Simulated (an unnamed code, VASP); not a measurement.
SiNi: VASP beside the unnamed code

INCAR

```
SYSTEM = SiNi
ALGO = Normal
EDIFF = 1E-6
ENCUT = 600
GGA = PE
GGA_COMPAT = .FALSE.
ISIF = 2
ISMEAR = 0
LASPH = .TRUE.
LCHARG = .FALSE.
LREAL = .FALSE.
LWAVE = .FALSE.
NBANDS = 22
NELM = 120
PREC = Accurate
SIGMA = 0.15
```

The input KPOINTS:

```
k-points
0
G
  16 14 10
  0 0 0
```

File POSCAR:

```
SiNi
1.0
    3.0266200000      0.0000000000      0.0000000000
    0.0000000000      3.2735000000      0.0000000000
    0.0000000000      0.0000000000      4.3454280000
Si Ni
2 2
Direct
    0.5000000000      0.5000000000      0.8423000000
    0.0000000000      0.0000000000      0.1577000000
    0.5000000000      0.5000000000      0.3442200000
    0.0000000000      0.0000000000      0.6557800000
```

Input for the unnamed code:

```yaml
crystal:
  lattice:
    - [3.02662, 0.0, 0.0]
    - [0.0, 3.2735, 0.0]
    - [0.0, 0.0, 4.345428]
  atoms:
    - { symbol: Si, position: [0.5, 0.5, 0.8423] }
    - { symbol: Si, position: [0.0, 0.0, 0.1577] }
    - { symbol: Ni, position: [0.5, 0.5, 0.34422] }
    - { symbol: Ni, position: [0.0, 0.0, 0.65578] }
basis:
  ecutwfc: 420
kpoints:
  mp_grid: { grid: [16, 14, 10] }
hamiltonian:
  xc: pbe
scf:
  occupations: { method: gaussian, width: 0.15 }
output:
  forces: true
  stress: true
  eigenvalues: true
```

Change from the starting cell: strain -0.0750 x Voigt [0, 0, 1, 0, 0, 0], atoms carried along.

Alike in both runs: task single point; functional PBE; k mesh 16 × 14 × 10; occupations gaussian, width 0.15 eV; no spin polarisation.

|  | VASP | unnamed code |
| --- | --- | --- |
| version | VASP 6.6.1 | unnamed code |
| potentials or method | VASP PAW PBE potentials, release 64 (Si, Ni) | scalar-relativistic, plane waves, PAW |
| plane-wave cutoff (eV) | 600 | 420 |
| valence electrons in the cell | 28 | 44 |

|  | VASP | unnamed code | unnamed code less VASP |
| --- | --- | --- | --- |
| gap on the k mesh at the Fermi level (eV) | none | none | - |
| pressure (GPa) | 24.4 | 24.5 | +0.14 |
| traceless stress, the component that is largest in VASP (GPa) | 26.14 | 25.97 | -0.167 |
| rms of the force components (eV/Å) | 0.201 | 0.203 | +0.0013 |

Atom by atom the forces differ by 0.002 eV/Å (rms over components). A gap of «none» marks a metal or a gap that the smearing closes. VASP's potentials hold 28 valence electrons a cell and the unnamed code's 44, so a difference there can come from the potentials and not from the codes.

Time and hardware:

|  | VASP | unnamed code |
| --- | --- | --- |
| wall time | not given | 7 s |
| run on | 1 core | 4 threads |
| processor | virtual AMD Turin | Arm Neoverse V2 |
| launch command | `mpirun -np 1 vasp_std > vasp.out` | `dft run input.yaml --threads 4 --pin off --max-ram 9216MiB --backend cpu --events-out ev --progress --plain --runs-dir out` |

Each run was timed once on a shared host, so it is rough. A run may also have computed things that aren't shown. The unnamed code was a development build. These times show the scale of the cost.
